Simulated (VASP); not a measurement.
Here is a VASP 6.6.1 calculation.

Contents of INCAR:

```
SYSTEM = GaAs
PREC = Accurate ; ENCUT = 500
EDIFF = 1E-6 ; ISMEAR = 0
SIGMA = 0.02 ; LREAL = .False.
LASPH = .True. ; NELM = 120
ALGO = Normal ; ISIF = 2
LWAVE = .False. ; LCHARG = .False.
GGA = PE ; NBANDS = 16
GGA_COMPAT = .False.
```

KPOINTS

```
regular mesh
0
Gamma
  12 12 12
  0 0 0
```

File POSCAR:

```
GaAs
1.0
    0.0000000000      2.8729561779      2.8729561779
    2.8729561779      0.0000000000      2.8729561779
    2.8729561779      2.8729561779      0.0000000000
Ga As
1 1
Direct
    0.0000000000      0.0000000000      0.0000000000
    0.2500000000      0.2500000000      0.2500000000
```

Potentials or basis: VASP PAW PBE potentials, release 64 (Ga_d, As).

Run with:

```sh
$ cat potpaw_PBE.64/Ga_d/POTCAR potpaw_PBE.64/As/POTCAR > POTCAR
$ mpirun -np 1 vasp_std > vasp.out
```

What does it give for the band gap on the k mesh?

0.16 eV.

Predict the pressure.

0.1 GPa.

Caveat: semilocal functionals underestimate gaps, and a narrow one can read as zero.

The PBE single point behind this (2 atoms in its input) took 54 s on one MPI rank of Intel Xeon (Emerald Rapids). The host was shared with other jobs.
